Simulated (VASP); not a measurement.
# MgS: single point with r2SCAN

MgS:

```xyz
2
Lattice="0.0000 2.6011 2.6011 2.6011 0.0000 2.6011 2.6011 2.6011 0.0000" Properties=species:S:1:pos:R:3 pbc="T T T"
S     2.6011    2.6011    2.6011
Mg    0.0000    0.0000    0.0000
```

* Program: VASP 6.6.1
* Task: single point
* Functional: r2SCAN
* Potentials or basis: VASP PAW PBE potentials, release 64 (S, Mg)
* Cutoff: 660 eV
* k mesh: 8 × 8 × 8
* Occupations: fermi-dirac, width 0.1 eV
* Spin: no spin polarisation
* Dipole correction: no
* Further INCAR settings: ALGO = Normal; EDIFF = 1e-06; NBANDS = 11

| Item | Value |
| --- | --- |
| Pressure | -0.4 GPa |
| Band gap on the k mesh | 3.43 eV (least direct gap 4.62 eV) |

Levels at points of the mesh, in eV from the valence-band top:
```csv
k point,band 2,band 3,band 4,band 5,band 6,band 7
"(0.00, 0.00, 0.00)",0.00,0.00,0.00,4.62,8.53,8.53
"(0.50, 0.00, 0.00)",-4.88,-0.62,-0.62,5.22,7.50,7.50
"(0.50, 0.50, 0.00)",-4.27,-1.73,-1.73,3.43,4.92,13.15
```

It took 96 s on 1 thread of Intel(R) Xeon(R) Processor (Emerald Rapids), with other jobs on the host, peak memory 0.19 GiB.

Caveat: the PAW data sets were made with another functional, which shifts forces and pressure a little. A k mesh can miss the band edges.
